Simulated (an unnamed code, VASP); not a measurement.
# Two plane-wave programs on BaY

```
Ba Y
1.0
     1.88784   -7.48925    0.00000
     1.88784    7.48925    0.00000
     0.00000    0.00000    6.11875
Ba Y
2 2
Direct
  0.82761 0.17239 0.75000
  0.17239 0.82761 0.25000
  0.55634 0.44366 0.75000
  0.44366 0.55634 0.25000
```

Alike in both runs: functional PBE; k mesh 4 × 4 × 4; occupations gaussian, width 0.1 eV; no spin polarisation.

The unnamed code relaxed the structure, and its values are those at the end. VASP's run is a single point on that final structure, the one shown.

|  | VASP | unnamed code |
| --- | --- | --- |
| version | VASP 6.6.1 | unnamed code |
| potentials or method | VASP PAW PBE potentials, release 64 (Ba_sv, Y_sv) | scalar-relativistic, plane waves, PAW |
| plane-wave cutoff (eV) | 520 | 420 |
| valence electrons in the cell | 42 | 42 |

```tsv
	VASP	unnamed code	unnamed code less VASP
gap on the k mesh at the Fermi level (eV)	none	none	-
pressure (GPa)	0.1	0.0	-0.11
rms of the force components (eV/Å)	0.003	0.004	+0.0003
```

A gap of «none» marks a metal or a gap that the smearing closes. With one functional, cell and mesh, what is left measures potentials, basis and numerics.

The k mesh is coarse, so the values compare programs but aren't converged. Spin-orbit coupling is off throughout.

How long it took:

- unnamed code: 101 s of wall time on 1 thread of an Arm Neoverse V1, started by `dft run input.yaml --threads 1 --pin off --max-ram 2560MiB --backend cpu --events-out ev --progress --plain --runs-dir out`.

Each time is that of a single run on a shared host, so it is rough. The unnamed code's time covers its whole relaxation, of 15 steps. The unnamed code was a development build.
